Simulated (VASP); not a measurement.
A run of VASP 6.6.1 is set up as follows.

File POSCAR:

```
GaSb
1.0
    0.0000000000      3.0590000000      3.0590000000
    3.0590000000      0.0000000000      3.0590000000
    3.0590000000      3.0590000000      0.0000000000
Ga Sb
1 1
Direct
    0.0000000000      0.0000000000      0.0000000000
    0.7500000000      0.7500000000      0.7500000000
```

File INCAR.step1:

```
SYSTEM = GaSb
PREC = Accurate ; ENCUT = 400
EDIFF = 1E-5 ; ISMEAR = 0
SIGMA = 0.01 ; LREAL = .FALSE.
LASPH = .TRUE. ; NELM = 120
ALGO = Normal ; ISIF = 2
LWAVE = .TRUE. ; NBANDS = 16
GGA = PE ; GGA_COMPAT = .FALSE.
```

File INCAR.step2:

```
SYSTEM = GaSb
PREC = Accurate ; ENCUT = 400
EDIFF = 1E-6 ; ISMEAR = 0
SIGMA = 0.01 ; LREAL = .FALSE.
LASPH = .TRUE. ; NELM = 120
ALGO = Normal ; ISIF = 2
LWAVE = .FALSE. ; LCHARG = .TRUE.
GGA = PE ; LHFCALC = .TRUE.
AEXX = 0.2 ; HFSCREEN = 0.20786987370883472
PRECFOCK = Normal ; LELF = .TRUE.
LVHAR = .TRUE. ; NBANDS = 16
ISTART = 1 ; GGA_COMPAT = .FALSE.
```

KPOINTS

```
Automatic mesh
0
G
  4 4 4
  0 0 0
```

Potentials or basis: VASP PAW PBE potentials, release 64 (Ga_d, Sb).

The run is started by

```console
$ cat potpaw_PBE.64/Ga_d/POTCAR potpaw_PBE.64/Sb/POTCAR > POTCAR
$ cp INCAR.step1 INCAR
$ mpirun -np 1 vasp_std > vasp.out
$ cp INCAR.step2 INCAR
$ mpirun -np 1 vasp_std > vasp.out
```

(1) Estimate the pressure.

(2) Predict the band gap on the k mesh.

## Answers

(1) 0.7 GPa.

(2) 0.71 eV.

Caveat: the k points lie up to 0.44 Å⁻¹ apart; the PAW data sets were made with another functional, which shifts forces and pressure a little; spin-orbit coupling is left out, which moves the levels of the heavy elements.

Cost: the VASP run behind this (2 atoms in its input) took 3.6 min of wall time on one MPI rank of Intel Xeon Platinum 8488C (Sapphire Rapids). The host was shared, so the time is rough.
